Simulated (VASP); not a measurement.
# Cs2B5 (F-43m) in VASP: single point with PBE

Aim: the single point of Cs2B5 with PBE.

Program: VASP 6.6.1. These are calculated values, not measurements. Logs are shortened: lines on timing, memory, paths and dates and some standing lists are left out, and cuts for length are marked.

## 1. The cell of the first run

It takes space group F-43m (No. 216, cubic). Conventional cell: a = 8.089 Å, b = 8.089 Å, c = 8.089 Å, α = 90.00°, β = 90.00°, γ = 90.00°. Cs (site symmetry -43m) has 4 Cs at 3.50 Å and 28 B at 3.50 to 4.60 Å within 4.7 Å. Cs (site symmetry -43m) has 4 B at 2.63 Å and 4 Cs at 3.50 Å within 3.6 Å. Within 4.4 Å of B (site symmetry -43m) lie 16 B at 3.32 to 4.37 Å and 10 Cs at 3.50 to 4.04 Å. B (site symmetry 3m) has 3 B at 1.42 Å within 1.9 Å.

The cell was generated, and may not be a known phase.

## 2. Single point, PBE

File INCAR:

```
SYSTEM = Cs2B5
ALGO = Normal
EDIFF = 1E-6
ENCUT = 500
GGA = PE
GGA_COMPAT = .FALSE.
ISIF = 2
ISMEAR = 0
LASPH = .TRUE.
LCHARG = .TRUE.
LELF = .TRUE.
LREAL = .FALSE.
LVHAR = .TRUE.
LWAVE = .FALSE.
NBANDS = 26
NELM = 120
PREC = Accurate
SIGMA = 0.1
```

File KPOINTS:

```
k-points
0
G
  4 4 4
  0 0 0
```

File POSCAR:

```
Cs2B5
1.0
    0.0000000000      4.0444353900      4.0444353900
    4.0444353900      0.0000000000      4.0444353900
    4.0444353900      4.0444353900      0.0000000000
Cs B
2 5
Direct
    0.7500000000      0.7500000000      0.7500000000
    0.0000000000      0.0000000000      0.0000000000
    0.5000000000      0.5000000000      0.5000000000
    0.1879309100      0.1879309100      0.1879309100
    0.1879309100      0.1879309100      0.4362072600
    0.1879309100      0.4362072600      0.1879309100
    0.4362072600      0.1879309100      0.1879309100
```

Potentials or basis: VASP PAW PBE potentials, release 64 (Cs_sv, B).

On the command line:

```bash
cat potpaw_PBE.64/Cs_sv/POTCAR potpaw_PBE.64/B/POTCAR > POTCAR
mpirun -np 1 vasp_std > vasp.out
```

OUTCAR:

```text
SYSTEM = Cs2B5
   EDIFF = 1E-6
   ENCUT = 500
   GGA = PE
   ISIF = 2
   ISMEAR = 0
   LASPH = .TRUE.
   LREAL = .FALSE.
   NELM = 120
   PREC = Accurate

 ion  position               nearest neighbor table
   1  0.750  0.750  0.750-
   2  0.000  0.000  0.000-   4 2.63   5 2.63   6 2.63   7 2.63
   3  0.500  0.500  0.500-
   4  0.188  0.188  0.188-   5 1.42   6 1.42   7 1.42   2 2.63
   5  0.188  0.188  0.436-   4 1.42   6 1.42   7 1.42   2 2.63
   6  0.188  0.436  0.188-   4 1.42   5 1.42   7 1.42   2 2.63
   7  0.436  0.188  0.188-   4 1.42   5 1.42   6 1.42   2 2.63

  LATTYP: Found a face centered cubic cell.
 ALAT       =     8.0888707800

  Lattice vectors:

 A1 = (   0.0000000000,   4.0444353900,   4.0444353900)
 A2 = (   4.0444353900,   0.0000000000,   4.0444353900)
 A3 = (   4.0444353900,   4.0444353900,   0.0000000000)

Analysis of symmetry for initial positions (statically):
=====================================================================
 Subroutine PRICEL returns:
 Original cell was already a primitive cell.

 Routine SETGRP: Setting up the symmetry group for a
 face centered cubic supercell.

 Subroutine GETGRP returns: Found 24 space group operations
 (whereof 24 operations were pure point group operations)
 out of a pool of 48 trial point group operations.

The static configuration has the point symmetry T_d .

Analysis of symmetry for dynamics (positions and initial velocities):
=====================================================================
 Subroutine PRICEL returns:
 Original cell was already a primitive cell.

 Routine SETGRP: Setting up the symmetry group for a
 face centered cubic supercell.

 Subroutine GETGRP returns: Found 24 space group operations
 (whereof 24 operations were pure point group operations)
 out of a pool of 48 trial point group operations.

The dynamic configuration has the point symmetry T_d .

 Subroutine INISYM returns: Found 24 space group operations
 (whereof 24 operations are pure point group operations),
 and found     1 'primitive' translations

----------------------------------------------------------------------------------------

                                     Primitive cell

  volume of cell :     132.3134

  direct lattice vectors                    reciprocal lattice vectors
     0.000000000  4.044435390  4.044435390    -0.123626650  0.123626650  0.123626650
     4.044435390  0.000000000  4.044435390     0.123626650 -0.123626650  0.123626650
     4.044435390  4.044435390  0.000000000     0.123626650  0.123626650 -0.123626650

  length of vectors
     5.719695381  5.719695381  5.719695381     0.214127640  0.214127640  0.214127640

  position of ions in fractional coordinates (direct lattice)
     0.750000000  0.750000000  0.750000000
     0.000000000  0.000000000  0.000000000
     0.500000000  0.500000000  0.500000000
     0.187930910  0.187930910  0.187930910
     0.187930910  0.187930910  0.436207260
     0.187930910  0.436207260  0.187930910
     0.436207260  0.187930910  0.187930910

  ion indices of the primitive-cell ions
   primitive index   ion index
                 1           1
                 2           2
                 3           3
                 4           4
                 5           5
                 6           6
                 7           7

----------------------------------------------------------------------------------------

 KPOINTS: k-points

Automatic generation of k-mesh.
 Grid dimensions read from file:
 generate k-points for:    4    4    4

 Generating k-lattice:

  Cartesian coordinates                     Fractional coordinates (reciprocal lattice)
    -0.030906663  0.030906663  0.030906663     0.250000000  0.000000000  0.000000000
     0.030906663 -0.030906663  0.030906663     0.000000000  0.250000000  0.000000000
     0.030906663  0.030906663 -0.030906663     0.000000000  0.000000000  0.250000000

  Length of vectors
     0.053531910  0.053531910  0.053531910

  Shift w.r.t. Gamma in fractional coordinates (k-lattice)
     0.000000000  0.000000000  0.000000000

 Subroutine IBZKPT returns following result:
 ===========================================

 Found      8 irreducible k-points:

 Following reciprocal coordinates:
            Coordinates               Weight
  0.000000  0.000000  0.000000      1.000000
  0.250000  0.000000  0.000000      8.000000
  0.500000  0.000000  0.000000      4.000000
  0.250000  0.250000  0.000000      6.000000
  0.500000  0.250000  0.000000     24.000000
 -0.250000  0.250000  0.000000     12.000000
  0.500000  0.500000  0.000000      3.000000
 -0.250000  0.500000  0.250000      6.000000
   k-points           NKPTS =      8   k-points in BZ     NKDIM =      8   number of bands    NBANDS=     26
   number of dos      NEDOS =    301   number of ions     NIONS =      7
   total plane-waves  NPLWV =  74088
   dimension x,y,z NGX =    42 NGY =   42 NGZ =   42
   dimension x,y,z NGXF=    84 NGYF=   84 NGZF=   84
   ions per type =               2   5
   NGX,Y,Z   is equivalent  to a cutoff of  12.21, 12.21, 12.21 a.u.
   NGXF,Y,Z  is equivalent  to a cutoff of  24.42, 24.42, 24.42 a.u.
 SYSTEM =  Cs2B5
   PREC   = accura    normal or accurate (medium, high low for compatibility)
   ISTART =      0    job   : 0-new  1-cont  2-samecut
   ICHARG =      2    charge: 1-file 2-atom 10-const
   ISPIN  =      1    spin polarized calculation?
   LNONCOLLINEAR =      F non collinear calculations
   LSORBIT =      F    spin-orbit coupling
   LASPH  =      T    aspherical Exc in radial PAW
   ENCUT  =  500.0 eV  36.75 Ry    6.06 a.u.  10.43 10.43 10.43*2*pi/ulx,y,z
   NELM   =    120;   NELMIN=  2; NELMDL= -5     # of ELM steps
   EDIFF  = 0.1E-05   stopping-criterion for ELM
   LREAL  =      F    real-space projection
   EDIFFG = 0.1E-04   stopping-criterion for IOM
   NSW    =      0    number of steps for IOM
   IBRION =     -1    ionic relax: 0-MD 1-quasi-New 2-CG
   NFREE  =      0    steps in history (QN), initial steepest desc. (CG)
   ISIF   =      2    stress and relaxation
   ISYM   =      2    0-nonsym 1-usesym 2-fastsym
   POTIM  = 0.5000    time-step for ionic-motion
   TEBEG  =    0.0;   TEEND  =   0.0 temperature during run
   PSTRESS=    0.0 pullay stress
   NELECT =      33.0000    total number of electrons
   NUPDOWN=      -1.0000    fix difference up-down
   EMIN   =  10.00;   EMAX   =-10.00  energy-range for DOS
   EFERMI =   0.00;   METHOD = LEGACY
   ISMEAR =     0;   SIGMA  =   0.10  broadening in eV -4-tet -1-fermi 0-gaus
   EFERMI_NEDOS =   21; number of points for ismear=-14 and -15
   IALGO  =     38    algorithm
   IMIX   =      4    mixing-type and parameters
     AMIX     =   0.40;   BMIX     =  1.00
     AMIX_MAG =   1.60;   BMIX_MAG =  1.00
  volume/ion in A,a.u.               =      18.90       127.56
  Fermi-wavevector in a.u.,A,eV,Ry     =   1.030493  1.947349 14.448233  1.061915
  Thomas-Fermi vector in A             =   2.164594
   LORBIT       =      0    0 simple, 1 ext, 2 COOP (PROOUT), +10 PAW based schemes
   GGA     = PE    functional components
   LHFCALC =     F    Hartree Fock is set to
   AEXX    =    0.0000 exact exchange contribution
   IVDW    =     0    specifies the selected vdW correction
   LEPSILON=     F    determine dielectric tensor
   LRPA    =     F    only Hartree local field effects (RPA)
 non-spin polarized calculation
 Gauss-broadening in eV      SIGMA  =   0.10
  energy-cutoff  :      500.00
  volume of cell :      132.31
 maximum number of plane-waves:      3383
 NGX is ok and might be reduce to    42

 number of electron      32.9999997 magnetization

 Free energy of the ion-electron system (eV)
  ---------------------------------------------------
  ext. energy  EPLUGINS =         0.00000000
  ---------------------------------------------------
  free energy    TOTEN  =       -16.15735241 eV

  energy without entropy =      -16.10530491  energy(sigma->0) =      -16.13132866

 E-fermi :   3.1066     XC(G=0):  -9.3433

 val. band max:        3.1062537843   @ k =   0.0000   0.0000   0.0000
 cond. band min:       3.1881125286   @ k =   0.5000   0.2500   0.0000
 fundamental gap:      0.0818587443
 Fermi energy:         3.1066269362

 k-point     1 :       0.0000    0.0000    0.0000
  band No.  band energies     occupation
      1     -19.6573      2.00000
      2     -18.6780      2.00000
      3     -12.7233      2.00000
      4      -7.0033      2.00000
      5      -7.0033      2.00000
      6      -7.0033      2.00000
[... 18 lines left out ...]
     25       9.0672      0.00000
     26       9.0672      0.00000

 k-point     2 :       0.2500    0.0000    0.0000
  band No.  band energies     occupation
      1     -19.6090      2.00000
      2     -18.7331      2.00000
      3     -12.7343      2.00000
      4      -7.1821      2.00000
      5      -7.1159      2.00000
      6      -7.1159      2.00000
[... 18 lines left out ...]
     25       8.4745      0.00000
     26       8.7400      0.00000

 k-point     3 :       0.5000    0.0000    0.0000
  band No.  band energies     occupation
      1     -19.5541      2.00000
      2     -18.7948      2.00000
      3     -12.7464      2.00000
      4      -7.3166      2.00000
      5      -7.2078      2.00000
      6      -7.2078      2.00000
[... 18 lines left out ...]
     25       7.7836      0.00000
     26       8.3577      0.00000

 k-point     4 :       0.2500    0.2500    0.0000
  band No.  band energies     occupation
      1     -19.5917      2.00000
      2     -18.7527      2.00000
      3     -12.7358      2.00000
      4      -7.2749      2.00000
      5      -7.2749      2.00000
      6      -6.9623      2.00000
[... 18 lines left out ...]
     25       8.6795      0.00000
     26       8.6809      0.00000

 k-point     5 :       0.5000    0.2500    0.0000
  band No.  band energies     occupation
      1     -19.5341      2.00000
      2     -18.8170      2.00000
      3     -12.7465      2.00000
      4      -7.4524      2.00000
      5      -7.3548      2.00000
      6      -7.0032      2.00000
[... 18 lines left out ...]
     25       8.1359      0.00000
     26       8.5174      0.00000

 k-point     6 :      -0.2500    0.2500    0.0000
  band No.  band energies     occupation
      1     -19.5543      2.00000
      2     -18.7946      2.00000
      3     -12.7445      2.00000
      4      -7.4174      2.00000
      5      -7.2161      2.00000
      6      -7.0979      2.00000
[... 18 lines left out ...]
     25       8.1781      0.00000
     26       8.2730      0.00000

 k-point     7 :       0.5000    0.5000    0.0000
  band No.  band energies     occupation
      1     -19.5126      2.00000
      2     -18.8407      2.00000
      3     -12.7458      2.00000
      4      -7.4781      2.00000
      5      -7.4781      2.00000
      6      -6.9025      2.00000
[... 18 lines left out ...]
     25       8.4140      0.00000
     26       8.4140      0.00000

 k-point     8 :      -0.2500    0.5000    0.2500
  band No.  band energies     occupation
      1     -19.5126      2.00000
      2     -18.8406      2.00000
      3     -12.7490      2.00000
      4      -7.5327      2.00000
      5      -7.3948      2.00000
      6      -6.9558      2.00000
[... 18 lines left out ...]
     25       7.7398      0.00000
     26       8.7877      0.00000

------------------------ aborting loop because EDIFF is reached ----------------------------------------

  FORCE on cell =-STRESS in cart. coord.  units (eV):
  Direction    XX          YY          ZZ          XY          YZ          ZX
  --------------------------------------------------------------------------------------
  -------------------------------------------------------------------------------------
  Total       20.3366745     20.3366745     20.3366745     -0.0000000      0.0000000      0.0000000
  in kB      246.2559984    246.2559984    246.2559984     -0.0000000      0.0000000      0.0000000
  external PRESSURE =     246.2559984 kB  Pullay stress =       0.0000000 kB

 VOLUME and BASIS-vectors are now :
 -----------------------------------------------------------------------------
  energy-cutoff  :      500.00
  volume of cell :      132.31
      direct lattice vectors                 reciprocal lattice vectors
     0.000000000  4.044435390  4.044435390    -0.123626650  0.123626650  0.123626650
     4.044435390  0.000000000  4.044435390     0.123626650 -0.123626650  0.123626650
     4.044435390  4.044435390  0.000000000     0.123626650  0.123626650 -0.123626650

 POSITION                                       TOTAL-FORCE (eV/Angst)
 -----------------------------------------------------------------------------------
      6.06665      6.06665      6.06665         0.000000      0.000000      0.000000
      0.00000      0.00000      0.00000         0.000000      0.000000      0.000000
      4.04444      4.04444      4.04444         0.000000      0.000000      0.000000
      1.52015      1.52015      1.52015        -7.448597     -7.448597     -7.448597
      2.52429      2.52429      1.52015         7.448597      7.448597     -7.448597
      2.52429      1.52015      2.52429         7.448597     -7.448597      7.448597
      1.52015      2.52429      2.52429        -7.448597      7.448597      7.448597
 -----------------------------------------------------------------------------------
    total drift:                                0.000011      0.000011      0.000011

  FREE ENERGIE OF THE ION-ELECTRON SYSTEM (eV)
  ---------------------------------------------------
  free  energy   TOTEN  =       -16.1573524080 eV

  energy  without entropy=      -16.1053049101  energy(sigma->0) =      -16.13132866
```

Run time: 88 s. Hardware: 1 thread of Intel Xeon 8481C, shared host; peak memory 0.25 GiB.

Results:

```yaml
Free_energy: -16.1574 eV
Pressure: 24.6 GPa
Largest_force: 12.901 eV/Å
Band_gap_on_the_k_mesh: zero (an odd number of electrons rules out a gap without spin polarisation)
```

Forces on the atoms (eV/Å):
```
Cs   0.000  0.000  0.000
Cs   0.000  0.000  0.000
B    0.000  0.000  0.000
B   -7.449 -7.449 -7.449
B    7.449  7.449 -7.449
B    7.449 -7.449  7.449
B   -7.449  7.449  7.449
```

Caveat: the cell stands under pressure; spin-orbit coupling is left out, which moves the levels of the heavy elements; an odd number of electrons without spin polarisation forces a metal; a magnetic or distorted state may lie lower.

The gap in the log of VASP goes by the Fermi energy; the results here count the filled bands.